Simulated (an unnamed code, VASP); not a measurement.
## One calculation of GaTe3O2, two programs

```xyz
6
Lattice="5.9925 0.0000 0.0000 0.0000 5.9925 0.0000 0.0000 0.0000 4.2613" Properties=species:S:1:pos:R:3 pbc="T T T"
Ga    0.0000    0.0000    2.7297
Te    2.9962    0.0000    2.6819
Te    0.0000    2.9962    2.6819
Te    2.9962    2.9962    2.0433
O     2.9962    0.0000    0.3518
O     0.0000    2.9962    0.3518
```

Alike in both runs: functional PBE; k mesh 6 × 6 × 10; occupations gaussian, width 0.1 eV; no spin polarisation.

The unnamed code relaxed the structure, and its values are those at the end. VASP's run is a single point on that final structure, the one shown.

|  | VASP | unnamed code |
| --- | --- | --- |
| version | VASP 6.6.1 | unnamed code |
| potentials or method | VASP PAW PBE potentials, release 64 (Ga_d, Te, O) | scalar-relativistic, plane waves, PAW |
| plane-wave cutoff (eV) | 520 | 420 |
| valence electrons in the cell | 43 | 73 |

```tsv
	VASP	unnamed code	unnamed code less VASP
gap on the k mesh at the Fermi level (eV)	none	none	-
pressure (GPa)	0.0	0.0	+0.05
rms of the force components (eV/Å)	0.037	0.001	-0.0358
```

A gap of «none» marks a metal or a gap that the smearing closes. The functional is the same, so the differences come from potentials, cutoffs and numerics. VASP's potentials hold 43 valence electrons a cell and the unnamed code's 73, so a difference there can come from the potentials and not from the codes.

Spin-orbit coupling is off throughout.

How long it took:

|  | unnamed code | VASP |
| --- | --- | --- |
| wall time | 9.9 min | not given |
| run on | 1 thread | 1 core |
| processor | Intel Xeon at 2.5 GHz (Skylake/Cascade Lake) | Intel Xeon 6975P-C (Granite Rapids) |
| launch command | `dft run input.yaml --threads 1 --pin off --max-ram 2560MiB --backend cpu --events-out ev --progress --plain --runs-dir out` | `mpirun -np 1 vasp_std > vasp.out` |

Each run was timed once on a host shared with other jobs, which can slow it. The unnamed code's time covers its whole relaxation, of 9 steps. The unnamed code was a development build. These times show the scale of the cost.
